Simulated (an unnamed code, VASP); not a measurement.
One calculation of Rh, two programs

```
CELL_PARAMETERS angstrom
2.69001 0.00000 0.00000
-1.34501 2.32962 0.00000
0.00000 0.00000 4.29563
ATOMIC_POSITIONS crystal
Rh 0.66667 0.33333 0.75000
Rh 0.33333 0.66667 0.25000
```

Change from the starting cell: strain -0.015 along x and y, -0.030 along z, atoms carried along.

Alike in both runs: task single point; functional PBEsol; k mesh 18 × 18 × 12; occupations gaussian, width 0.15 eV; no spin polarisation.

|  | VASP | unnamed code |
| --- | --- | --- |
| version | VASP 6.6.1 | unnamed code |
| potentials or method | VASP PAW PBE potentials, release 64 (Rh_pv) | scalar-relativistic, plane waves, PAW |
| plane-wave cutoff (eV) | 520 | 420 |
| valence electrons in the cell | 30 | 34 |

```csv
,VASP,unnamed code,unnamed code less VASP
gap on the k mesh at the Fermi level (eV),none,none,-
pressure (GPa),2.1,2.2,+0.06
"traceless stress, the component that is largest in VASP (GPa)",2.03,2.02,-0.009
```

VASP's potentials were made for PBE, not for PBEsol. A gap of «none» marks a metal or a gap that the smearing closes. With one functional, cell and mesh, what is left measures potentials, basis and numerics. VASP's potentials hold 30 valence electrons a cell and the unnamed code's 34, so a difference there can come from the potentials and not from the codes.

Run times:

- unnamed code: 4.2 s of wall time on 1 thread of an AMD EPYC 7R43 (Zen 3), started by `dft run input.yaml --threads 1 --pin off --max-ram 2560MiB --backend cpu --events-out ev --progress --plain --runs-dir out`.

Each run was timed once on a host shared with other jobs, which can slow it. A time includes anything else that the run computed. The unnamed code was a development build. These times show the scale of the cost.
